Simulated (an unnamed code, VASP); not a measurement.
**Two plane-wave programs on InP**

File INCAR:

```
SYSTEM = InP
PREC = Accurate ; ENCUT = 600
EDIFF = 1E-6 ; ISMEAR = -1
SIGMA = 0.1 ; LREAL = .False.
LASPH = .True. ; NELM = 80
ALGO = Normal ; ISIF = 3
LWAVE = .False. ; LCHARG = .False.
GGA = CA ; IBRION = 2
NSW = 100 ; EDIFFG = -0.002
```

Contents of KPOINTS:

```
regular mesh
0
Gamma
  14 14 14
  0 0 0
```

File POSCAR:

```
InP
1.0
    0.0000000000      2.9305000000      2.9305000000
    2.9305000000      0.0000000000      2.9305000000
    2.9305000000      2.9305000000      0.0000000000
In P
1 1
Direct
    0.0000000000      0.0000000000      0.0000000000
    0.7500000000      0.7500000000      0.7500000000
```

Input for the unnamed code:

```yaml
crystal:
  lattice:
    - [0.0, 2.9305, 2.9305]
    - [2.9305, 0.0, 2.9305]
    - [2.9305, 2.9305, 0.0]
  atoms:
    - { symbol: In, position: [0.0, 0.0, 0.0] }
    - { symbol: P, position: [0.75, 0.75, 0.75] }
kpoints:
  mp_grid: { grid: [14, 14, 14] }
scf:
  occupations: { method: fermi_dirac, width: 0.1 }
hamiltonian:
  xc: lda
  pseudopotentials: { kind: paw }
relax:
  f_tol: 0.002
  max_steps: 80
  cell: {}
output:
  forces: true
  stress: true
```

Alike in both runs: task relaxation of cell and atoms; functional LDA; k mesh 14 × 14 × 14; occupations fermi-dirac, width 0.1 eV; no spin polarisation.

```csv
,VASP,unnamed code
version,VASP 6.6.1,unnamed code
potentials or method,"VASP PAW LDA potentials, release 64 (In_d, P)","PAW with the unnamed code's default frozen-core files, scalar-relativistic"
plane-wave cutoff (eV),600,420
valence electrons in the cell,18,18
```

```tsv
	VASP	unnamed code	unnamed code less VASP
relaxed volume (Å³/atom)	24.76	24.74	-0.021
relaxed length of the cell vector where the two differ most in proportion (Å)	4.122	4.121	-0.0011
```

LDA's correlation is that of Perdew and Zunger in VASP and of Perdew and Wang (1992) in the unnamed code.

Run times:

- unnamed code: 22 s of wall time on 1 thread of an Arm Neoverse V1, started by `dft run input.yaml --threads 1 --pin off --max-ram 2560MiB --backend cpu --events-out ev --progress --plain --runs-dir out`.

Each time is that of a single run on a shared host, so it is rough. The unnamed code's time covers its whole relaxation, of 4 steps. The unnamed code was a development build. These times show the scale of the cost.
